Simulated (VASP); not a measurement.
A run of VASP 6.6.1 is set up as follows.

INCAR

```
PREC     = Accurate       # precision mode
ENCUT    = 520            # plane-wave cutoff, eV
EDIFF    = 1E-6           # SCF threshold, eV
ISMEAR   = -1             # smearing method
SIGMA    = 0.01           # smearing width, eV
LREAL    = Auto         
LASPH    = T              # aspherical terms in the spheres
NELM     = 120            # most SCF steps
ALGO     = Normal         # electronic algorithm
ISIF     = 2              # what is computed and relaxed
LWAVE    = F              # write WAVECAR
LCHARG   = F              # write CHGCAR
GGA      = PE             # functional
NELECT   = 126.0        
NBANDS   = 84             # bands
GGA_COMPAT= F
```

KPOINTS

```
Automatic mesh
0
Gamma
  1 1 1
  0.25 0.25 0.25
```

POSCAR

```
Si15HC16
1.0
   -4.3797049987      4.3797049987     -4.3797049987
    4.3797049987      4.3797049987      4.3797049987
    4.3797049987     -4.3797049987     -4.3797049987
Si C H
15 16 1
Direct
   -0.0020740368     -0.0012323430      0.7467299180
    0.0009612592      0.2509746822      0.4986444818
    0.0010745313      0.4997025427      0.2500717962
   -0.0019679896      0.7478151249     -0.0020498392
    0.2501359273      0.0018402036      0.4986671906
    0.2501052437      0.4995443234      0.0009590051
    0.2499497573      0.7501297750      0.7492302151
    0.4988549009      0.0020705846      0.2500710059
    0.4988669310      0.2509101524      0.0011309247
    0.4980919867      0.4989319000      0.7477234329
    0.4980375640      0.7486407627      0.4979056334
    0.7469158873     -0.0011021836     -0.0021375561
    0.7493548584      0.2508791379      0.7492731692
    0.7477029827      0.4986904416      0.4977329781
    0.7493469072      0.7501954280      0.2498128516
   -0.0148565293     -0.0139972497     -0.0149789676
   -0.0017772617      0.2501058339      0.7503415419
    0.0021970561      0.5022069900      0.5012217128
   -0.0017722446      0.7512527444      0.2491720892
    0.2493056639     -0.0009881541      0.7503251591
    0.2499399612      0.2507769454      0.5262144019
    0.2499108619      0.5269362311      0.2498907964
    0.2493686726      0.7512973817     -0.0018487348
    0.5014639035      0.0031536429      0.5012579900
    0.5258913298      0.2508079599      0.2498259158
    0.5014480800      0.5022554114      0.0022207925
    0.4986539302      0.7498925194      0.7489748756
    0.7504432245     -0.0009136050      0.2491583429
    0.7505009705      0.2501297227     -0.0018472505
    0.7491187080      0.4995014237      0.7489626587
    0.7489893249      0.7497729309      0.4984267031
    0.1297825711      0.1306818032      0.1294884119
```

Potentials or basis: VASP PAW PBE potentials, release 64 (Si, C, H).

Launch:

```console
$ cat potpaw_PBE.64/Si/POTCAR potpaw_PBE.64/C/POTCAR potpaw_PBE.64/H/POTCAR > POTCAR
$ mpirun -np 1 vasp_std > vasp.out
```

Predict the largest force.

0.051 eV/Å.

Forces on the atoms (eV/Å):
```
Si  -0.003  0.015 -0.008
Si   0.003 -0.018 -0.015
Si  -0.006  0.011  0.015
Si  -0.010  0.008 -0.015
Si   0.009 -0.018 -0.015
Si   0.020  0.013  0.011
Si  -0.008  0.010 -0.006
Si  -0.032  0.006 -0.007
Si  -0.022  0.021  0.016
Si   0.007 -0.009 -0.016
Si   0.004  0.004  0.005
Si   0.011 -0.003 -0.015
Si   0.005  0.006  0.003
Si   0.016  0.009 -0.011
Si   0.016 -0.010 -0.008
C   -0.029 -0.031  0.028
C   -0.004  0.006  0.007
C   -0.006  0.004 -0.009
C   -0.005  0.005 -0.009
C    0.009 -0.004  0.006
C   -0.003  0.018  0.007
C   -0.001  0.002 -0.019
C    0.008 -0.021 -0.010
C    0.005 -0.010  0.009
C    0.008 -0.010 -0.010
C   -0.008 -0.016  0.000
C   -0.012  0.010  0.019
C   -0.005  0.003  0.008
C    0.015 -0.007  0.008
C    0.004  0.006  0.029
C    0.008 -0.002  0.010
H    0.007  0.005 -0.006
```

Caveat: the k points lie up to 1.01 Å⁻¹ apart, too coarse for converged energies, forces and pressures; the cell carries a net charge on a neutralising background, which shifts energy and pressure.

Cost: the PBE single point behind this (32 atoms in its input) took 95 s on one MPI rank of Intel Xeon 8481C. The host was shared with other jobs.
